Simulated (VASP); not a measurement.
Here is a VASP 6.6.1 calculation.

File INCAR:

```
SYSTEM = Mg16ZnSi16P32
PREC = Accurate
ENCUT = 520
EDIFF = 1E-6
ISMEAR = -1
SIGMA = 0.05
LREAL = Auto
LASPH = .True.
NELM = 120
ALGO = Normal
ISIF = 2
LWAVE = .False.
LCHARG = .True.
GGA = PS
LELF = .True.
LVHAR = .True.
NELECT = 266.0
ISYM = 0
NBANDS = 172
GGA_COMPAT = .False.
```

File KPOINTS:

```
Automatic mesh
0
Gamma
  1 1 1
  0.25 0.25 0.25
```

The input POSCAR:

```
Mg16ZnSi16P32
1.0
   11.4659040000     -0.0000700000     -0.0000140000
   -0.0000700000     11.4659040000     -0.0000140000
   -0.0000120000     -0.0000120000     10.0822180000
Mg Si P Zn
16 16 32 1
Direct
    0.9985250000      0.9982970000      0.0004720000
    0.0009100000      0.5003820000      0.0016210000
    0.5007390000      0.9955570000      0.9984080000
    0.4984000000      0.5035600000      0.9998570000
    0.9996320000      0.2494800000      0.2533870000
    0.9996670000      0.7494040000      0.2537730000
    0.5000030000      0.2489650000      0.2111610000
    0.4997720000      0.7496070000      0.2504210000
    0.2489620000      0.9988770000      0.7531240000
    0.2432620000      0.5047680000      0.7493930000
    0.7564520000      0.9964200000      0.7477890000
    0.7515510000      0.5011030000      0.7549310000
    0.2415370000      0.2488550000      0.5026250000
    0.2487110000      0.7516370000      0.4980310000
    0.7579270000      0.2520000000      0.5029070000
    0.7509780000      0.7481660000      0.4993880000
    0.0009420000      0.0003250000      0.4995710000
    0.9997230000      0.5002850000      0.4998910000
    0.4991120000      0.9929260000      0.5006500000
    0.5018980000      0.5077580000      0.5016340000
    0.2477680000      0.0027140000      0.2427290000
    0.2491270000      0.5019990000      0.2518280000
    0.7518250000      0.9984640000      0.2519010000
    0.7519670000      0.4980420000      0.2436530000
    0.2470140000      0.2529630000      0.9987270000
    0.2492730000      0.7501610000      0.0004600000
    0.7534100000      0.2473600000      0.9993610000
    0.7516000000      0.7508050000      0.0003880000
    0.0004250000      0.2503310000      0.7492970000
    0.0006500000      0.7504690000      0.7502210000
    0.5003820000      0.2507870000      0.7643780000
    0.5005580000      0.7505620000      0.7510420000
    0.1436480000      0.1279020000      0.1227410000
    0.1459430000      0.6263030000      0.1273330000
    0.6510470000      0.1191430000      0.1199480000
    0.6462410000      0.6250820000      0.1246690000
    0.1032030000      0.1227810000      0.6277970000
    0.1024300000      0.6276860000      0.6208980000
    0.6003450000      0.1250140000      0.6275540000
    0.6066350000      0.6260930000      0.6289110000
    0.3491670000      0.3796360000      0.1207010000
    0.3543710000      0.8751630000      0.1249380000
    0.8558510000      0.3719760000      0.1239890000
    0.8547910000      0.8736650000      0.1276860000
    0.3781060000      0.1040350000      0.3743600000
    0.3742700000      0.6051760000      0.3763360000
    0.8744180000      0.1035460000      0.3769000000
    0.8719420000      0.5998900000      0.3744990000
    0.1251580000      0.3969640000      0.3759950000
    0.1276180000      0.9003480000      0.3738150000
    0.6214740000      0.3961230000      0.3745970000
    0.6260370000      0.8948630000      0.3759970000
    0.1241710000      0.3552990000      0.8721620000
    0.1244900000      0.8536520000      0.8761450000
    0.6267370000      0.3549440000      0.8815120000
    0.6269040000      0.8542490000      0.8727390000
    0.3993120000      0.3758710000      0.6287480000
    0.3944050000      0.8735900000      0.6274500000
    0.8973370000      0.3778650000      0.6286400000
    0.8983400000      0.8727340000      0.6212790000
    0.3736560000      0.1457720000      0.8808250000
    0.3744020000      0.6468810000      0.8740950000
    0.8759970000      0.1453530000      0.8724110000
    0.8768420000      0.6471770000      0.8770760000
    0.4989850000      0.2500670000      0.4784310000
```

Potentials or basis: VASP PAW PBE potentials, release 64 (Mg, Si, P, Zn).

Run with:

```bash
$ cat potpaw_PBE.64/Mg/POTCAR potpaw_PBE.64/Si/POTCAR potpaw_PBE.64/P/POTCAR potpaw_PBE.64/Zn/POTCAR > POTCAR
$ mpirun -np 1 vasp_std > vasp.out
```

Estimate the largest force.

0.074 eV/Å.

Forces on the atoms (eV/Å):
```
Mg   0.019  0.030 -0.004
Mg   0.015  0.035 -0.001
Mg   0.032  0.023  0.006
Mg   0.022  0.030  0.004
Mg   0.029  0.021 -0.001
Mg   0.028  0.012 -0.002
Mg   0.007  0.014 -0.007
Mg   0.031  0.019  0.001
Mg   0.027  0.018  0.001
Mg   0.035  0.017 -0.003
Mg   0.022  0.019  0.001
Mg   0.027  0.020  0.004
Mg   0.019  0.021 -0.012
Mg   0.014  0.033  0.007
Mg   0.013  0.016  0.002
Mg   0.017  0.022 -0.008
Si  -0.030 -0.020  0.014
Si  -0.040 -0.024 -0.006
Si  -0.053 -0.033  0.005
Si  -0.047 -0.034 -0.010
Si  -0.007 -0.026  0.023
Si  -0.037 -0.040  0.000
Si  -0.032 -0.034  0.004
Si  -0.011 -0.040 -0.015
Si  -0.046 -0.026  0.009
Si  -0.033 -0.024  0.005
Si  -0.035 -0.026  0.000
Si  -0.035 -0.026 -0.008
Si  -0.038 -0.042  0.003
Si  -0.030 -0.046  0.005
Si  -0.031 -0.054 -0.016
Si  -0.025 -0.047 -0.001
P   -0.005  0.018 -0.015
P   -0.008  0.014 -0.013
P    0.010  0.018 -0.025
P   -0.015  0.025 -0.020
P   -0.001  0.000  0.029
P   -0.010  0.019  0.019
P    0.040  0.018  0.059
P   -0.009  0.013  0.007
P   -0.003  0.032  0.018
P   -0.025  0.009  0.023
P    0.008  0.013  0.019
P    0.001  0.008  0.017
P    0.003 -0.018 -0.011
P    0.026 -0.008  0.020
P    0.005  0.003  0.016
P    0.023  0.011  0.032
P    0.021 -0.009 -0.010
P    0.025 -0.010 -0.020
P    0.007  0.001 -0.026
P    0.026 -0.008 -0.017
P    0.023 -0.007  0.021
P    0.012  0.000  0.019
P    0.005 -0.010  0.021
P    0.011  0.000  0.035
P   -0.004  0.029 -0.020
P   -0.022  0.020 -0.008
P   -0.017  0.004 -0.029
P   -0.004  0.017 -0.026
P    0.014 -0.012 -0.010
P    0.005 -0.020 -0.040
P    0.016 -0.006 -0.039
P    0.009 -0.011 -0.023
Zn   0.006  0.039 -0.001
```

Caveat: the cell carries a net charge on a neutralising background, which shifts energy and pressure; the PAW data sets were made with another functional, which shifts forces and pressure a little.

Timing: the PBEsol single point behind this (65 atoms in its input) took 17 min on one MPI rank of AMD EPYC 7R13 (Zen 3). The host was shared, so the time is rough.
